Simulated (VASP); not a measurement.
Crystal: Ir.

```
CELL_PARAMETERS angstrom
2.53210 0.00000 0.00000
-1.26605 2.19286 0.00000
0.00000 0.00000 4.10551
ATOMIC_POSITIONS crystal
Ir 0.66667 0.33333 0.75000
Ir 0.33333 0.66667 0.25000
```

This isn't the form of Ir at room conditions, which is fcc.

Base run:

```yaml
Program: VASP 6.6.1
Functional: LDA
Potentials_or_basis: VASP PAW LDA potentials, release 64 (Ir)
Cutoff: 520 eV
k_mesh: 21 × 21 × 12
Occupations: gaussian, width 0.15 eV
Spin: collinear spin
Starting_moments: "[0.7, 0.7] μB"
Fixed_moment: 1.4 μB
```

Its results: pressure 143.6 GPa; site moments Ir +0.68 μB.

**Question.** The run is repeated on the same cell with these changes: fixed moment from 1.4 μB to 1.2 μB; moments at the start from [0.7, 0.7] to [0.6, 0.6]. What comes out?

**Answer.** Pressure 141.8 GPa; site moments Ir +0.58 μB.

Caveats: the cell stands under pressure; the total moment is fixed, so each spin has its own Fermi level and the state may be an excited one.

Timing: of two timed runs behind this (LDA single point; inputs of 2 atoms), the shorter took 3.3 min of wall time and the longer 4.9 min, on one MPI rank of AMD EPYC 7R13 or Intel Xeon 8481C. Launch command: `mpirun -np 1 vasp_std > vasp.out`. The hosts were shared with other jobs.
